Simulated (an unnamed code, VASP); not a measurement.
**VH: VASP beside the unnamed code**

```
CELL_PARAMETERS angstrom
0.00000 1.95141 1.95141
1.95141 0.00000 1.95141
1.95141 1.95141 0.00000
ATOMIC_POSITIONS crystal
V 0.00000 0.00000 0.00000
H 0.50000 0.50000 0.50000
```

Alike in both runs: functional PBEsol; k mesh 12 × 12 × 12; occupations fermi-dirac, width 0.1 eV; collinear spin.

The unnamed code relaxed the structure, and its values are those at the end. VASP's run is a single point on that final structure, the one shown.

|  | VASP | unnamed code |
| --- | --- | --- |
| version | VASP 6.6.1 | unnamed code |
| potentials or method | VASP PAW PBE potentials, release 64 (V_sv, H), cutoff 520 eV | plane waves, PAW |
| valence electrons in the cell | 14 | 14 |

The unnamed code gave:

```
pressure (GPa)           : 0.0
net moment per atom (μB) : 0.00
```

Which values does VASP return?

Pressure (GPa): 0.1; net moment per atom (μB): 0.00.

VASP's potentials were made for PBE, not for PBEsol. The unnamed code's warnings: seeded moment not kept, stress scf threshold loose.
